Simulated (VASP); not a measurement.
# W (Fm-3m) in VASP: single point with PBE+D3(BJ)

Aim: the single point of W with PBE+D3(BJ).

All numbers are computed with VASP 6.6.1; they aren't measurements. Logs are shortened: lines on timing, memory, paths and dates and some standing lists are left out, and cuts for length are marked.

### 1 The cell of the first run

It takes space group Fm-3m (No. 225, cubic). The conventional cell has a = 3.992 Å, b = 3.992 Å, c = 3.992 Å, α = 90.00°, β = 90.00°, γ = 90.00°. Within 3.7 Å of W (site symmetry m-3m) lie 12 W at 2.82 Å.

This isn't the form of W at room conditions, which is bcc.

### 2 Single point, PBE+D3(BJ)

Contents of INCAR:

```
ALGO = Normal
EDIFF = 1E-6
ENCUT = 500
GGA = PE
GGA_COMPAT = F
ISIF = 2
ISMEAR = 0
IVDW = 12
LASPH = T
LCHARG = T
LELF = T
LREAL = F
LVHAR = T
LWAVE = F
NBANDS = 13
NELM = 120
PREC = Accurate
SIGMA = 0.1
```

Contents of KPOINTS:

```
k-points
0
Gamma
  8 8 8
```

Contents of POSCAR:

```
W
1.0
    0.0000000000      1.9958246225      1.9958246225
    1.9958246225      0.0000000000      1.9958246225
    1.9958246225      1.9958246225      0.0000000000
W
1
Direct
    0.0000000000      0.0000000000      0.0000000000
```

Potentials or basis: VASP PAW PBE potentials, release 64 (W_sv).

Run with:

```console
$ cat potpaw_PBE.64/W_sv/POTCAR > POTCAR
$ mpirun -np 1 vasp_std > vasp.out
```

OUTCAR:

```text
EDIFF = 1E-6
   ENCUT = 500
   GGA = PE
   ISIF = 2
   ISMEAR = 0
   IVDW = 12
   LASPH = T
   LREAL = F
   NELM = 120
   PREC = Accurate
 IVDW          = 12

 ion  position               nearest neighbor table
   1  0.000  0.000  0.000-

  LATTYP: Found a face centered cubic cell.
 ALAT       =     3.9916492450

  Lattice vectors:

 A1 = (   0.0000000000,   1.9958246225,   1.9958246225)
 A2 = (   1.9958246225,   0.0000000000,   1.9958246225)
 A3 = (   1.9958246225,   1.9958246225,   0.0000000000)

Analysis of symmetry for initial positions (statically):
=====================================================================
 Subroutine PRICEL returns:
 Original cell was already a primitive cell.

 Routine SETGRP: Setting up the symmetry group for a
 face centered cubic supercell.

 Subroutine GETGRP returns: Found 48 space group operations
 (whereof 48 operations were pure point group operations)
 out of a pool of 48 trial point group operations.

The static configuration has the point symmetry O_h .

Analysis of symmetry for dynamics (positions and initial velocities):
=====================================================================
 Subroutine PRICEL returns:
 Original cell was already a primitive cell.

 Routine SETGRP: Setting up the symmetry group for a
 face centered cubic supercell.

 Subroutine GETGRP returns: Found 48 space group operations
 (whereof 48 operations were pure point group operations)
 out of a pool of 48 trial point group operations.

The dynamic configuration has the point symmetry O_h .

 Subroutine INISYM returns: Found 48 space group operations
 (whereof 48 operations are pure point group operations),
 and found     1 'primitive' translations

----------------------------------------------------------------------------------------

                                     Primitive cell

  volume of cell :      15.9000

  direct lattice vectors                    reciprocal lattice vectors
     0.000000000  1.995824623  1.995824623    -0.250523014  0.250523014  0.250523014
     1.995824623  0.000000000  1.995824623     0.250523014 -0.250523014  0.250523014
     1.995824623  1.995824623  0.000000000     0.250523014  0.250523014 -0.250523014

  length of vectors
     2.822522249  2.822522249  2.822522249     0.433918589  0.433918589  0.433918589

  position of ions in fractional coordinates (direct lattice)
     0.000000000  0.000000000  0.000000000

  ion indices of the primitive-cell ions
   primitive index   ion index
                 1           1

----------------------------------------------------------------------------------------

 KPOINTS: k-points

[... 81 lines left out ...]
   EFERMI =   0.00;   METHOD = LEGACY
   ISMEAR =     0;   SIGMA  =   0.10  broadening in eV -4-tet -1-fermi 0-gaus
   EFERMI_NEDOS =   21; number of points for ismear=-14 and -15
   IALGO  =     38    algorithm
   IMIX   =      4    mixing-type and parameters
     AMIX     =   0.40;   BMIX     =  1.00
     AMIX_MAG =   1.60;   BMIX_MAG =  1.00
  volume/ion in A,a.u.               =      15.90       107.30
  Fermi-wavevector in a.u.,A,eV,Ry     =   1.569104  2.965177 33.498743  2.462088
  Thomas-Fermi vector in A             =   2.671036
   LORBIT       =      0    0 simple, 1 ext, 2 COOP (PROOUT), +10 PAW based schemes
   GGA     = PE    functional components
   LHFCALC =     F    Hartree Fock is set to
   AEXX    =    0.0000 exact exchange contribution
   IVDW    =    12    specifies the selected vdW correction
   LEPSILON=     F    determine dielectric tensor
   LRPA    =     F    only Hartree local field effects (RPA)
 non-spin polarized calculation
 Gauss-broadening in eV      SIGMA  =   0.10
  energy-cutoff  :      500.00
  volume of cell :       15.90
 maximum number of plane-waves:       415
 NGX is ok and might be reduce to    24

 number of electron      14.0000000 magnetization

 Free energy of the ion-electron system (eV)
  ---------------------------------------------------
  ext. energy  EPLUGINS =         0.00000000
  ---------------------------------------------------
  free energy    TOTEN  =       -12.46525669 eV

  energy without entropy =      -12.45616183  energy(sigma->0) =      -12.46070926

 E-fermi :  10.8414     XC(G=0): -13.6164

 val. band max:       10.8352835702   @ k =  -0.3750   0.3750   0.0000
 cond. band min:      10.8926468206   @ k =   0.1250   0.1250   0.0000
 fundamental gap:      0.0573632504
 Fermi energy:        10.8414391867

 k-point     1 :       0.0000    0.0000    0.0000
  band No.  band energies     occupation
      1     -62.7053      2.00000
      2     -26.2914      2.00000
      3     -26.2914      2.00000
      4     -26.2914      2.00000
      5       1.7728      2.00000
      6      10.3213      2.00000
      7      10.3213      2.00000
      8      10.3213      2.00000
      9      13.5915      0.00000
     10      13.5915      0.00000
     11      23.7485      0.00000
     12      29.1351      0.00000
     13      29.1351      0.00000
[... 354 lines left out ...]
  band No.  band energies     occupation
      1     -62.5625      2.00000
      2     -27.3926      2.00000
      3     -26.8017      2.00000
      4     -26.5693      2.00000
      5       6.7869      2.00000
      6       8.2539      2.00000
      7      10.0216      2.00000
      8      11.6354      0.00000
      9      15.6338      0.00000
     10      19.0799      0.00000
     11      20.5030      0.00000
     12      26.8399      0.00000
     13      28.4018      0.00000

 [... further k-points ...]

------------------------ aborting loop because EDIFF is reached ----------------------------------------

 Edisp (eV)   -0.69294

 E8    (eV) :    -0.3552

  FORCE on cell =-STRESS in cart. coord.  units (eV):
  Direction    XX          YY          ZZ          XY          YZ          ZX
  --------------------------------------------------------------------------------------
  -------------------------------------------------------------------------------------
  Total       0.42819     0.42819     0.42819    -0.00000    -0.00000     0.00000
  in kB      43.14675    43.14675    43.14675    -0.00000    -0.00000     0.00000
  external pressure =       43.15 kB  Pullay stress =        0.00 kB

 VOLUME and BASIS-vectors are now :
 -----------------------------------------------------------------------------
  energy-cutoff  :      500.00
  volume of cell :       15.90
      direct lattice vectors                 reciprocal lattice vectors
     0.000000000  1.995824623  1.995824623    -0.250523014  0.250523014  0.250523014
     1.995824623  0.000000000  1.995824623     0.250523014 -0.250523014  0.250523014
     1.995824623  1.995824623  0.000000000     0.250523014  0.250523014 -0.250523014

 POSITION                                       TOTAL-FORCE (eV/Angst)
 -----------------------------------------------------------------------------------
      0.00000      0.00000      0.00000         0.000000      0.000000     -0.000000
 -----------------------------------------------------------------------------------
    total drift:                               -0.000000      0.000000     -0.000000

  FREE ENERGIE OF THE ION-ELECTRON SYSTEM (eV)
  ---------------------------------------------------
  free  energy   TOTEN  =       -13.1582000968 eV

  energy  without entropy=      -13.1491052414  energy(sigma->0) =      -13.15365267
```

stdout:

```text
POSCAR found type information on POSCAR W
 POSCAR found :  1 types and       1 ions
 scaLAPACK will be used
 LDA part: xc-table for (Slater+PW92), standard interpolation
 POSCAR, INCAR and KPOINTS ok, starting setup
 FFT: planning ... GRIDC
 FFT: planning ... GRID_SOFT
 FFT: planning ... GRID
 WAVECAR not read
 entering main loop
```

Run time: 5.2 s. Hardware: 1 thread of Intel Xeon 8481C, shared host; peak memory 0.15 GiB.

What came out:

```
Free energy                : -13.1582 eV
Pressure                   : 4.3 GPa
Band gap on the k mesh     : zero (bands 7 and 8 overlap by 3.83 eV)
Dispersion energy per atom : -0.693 eV
```

Caveat: the cell stands under pressure; spin-orbit coupling is left out, which moves the levels of the heavy elements.

The gap in the log of VASP goes by the Fermi energy; the results here count the filled bands.